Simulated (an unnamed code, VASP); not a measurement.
**C: VASP beside the unnamed code**

```
CELL_PARAMETERS angstrom
0.00000 1.77924 1.82266
1.77924 0.00000 1.82266
1.77924 1.77924 0.00000
ATOMIC_POSITIONS crystal
C 0.50000 0.50000 0.50000
C 0.75000 0.75000 0.75000
```

Alike in both runs: task single point; functional LDA; k mesh 12 × 12 × 12; occupations gaussian, width 0.05 eV; no spin polarisation.

```csv
,VASP,unnamed code
version,VASP 6.6.1,unnamed code
potentials or method,"VASP PAW LDA potentials, release 64 (C), cutoff 520 eV","scalar-relativistic, plane waves, PAW"
valence electrons in the cell,8,8
```

```tsv
	VASP	unnamed code	unnamed code less VASP
gap on the k mesh at the Fermi level (eV)	3.78	3.79	+0.008
least direct gap on the mesh (eV)	5.28	5.28	-0.001
pressure (GPa)	-18.7	-20.1	-1.45
traceless stress, the component that is largest in VASP (GPa)	-14.95	-14.97	-0.021
```

LDA's correlation is that of Perdew and Zunger in VASP and of Perdew and Wang (1992) in the unnamed code.

Time and hardware:

- unnamed code: 1.6 s of wall time on 1 thread of an Arm Neoverse V2, started by `dft run input.yaml --threads 1 --pin off --max-ram 2048MiB --backend cpu --events-out ev --progress --plain --runs-dir out`.

Each run was timed once on a shared host, so it is rough. A run may also have computed things that aren't shown. The unnamed code was a development build.
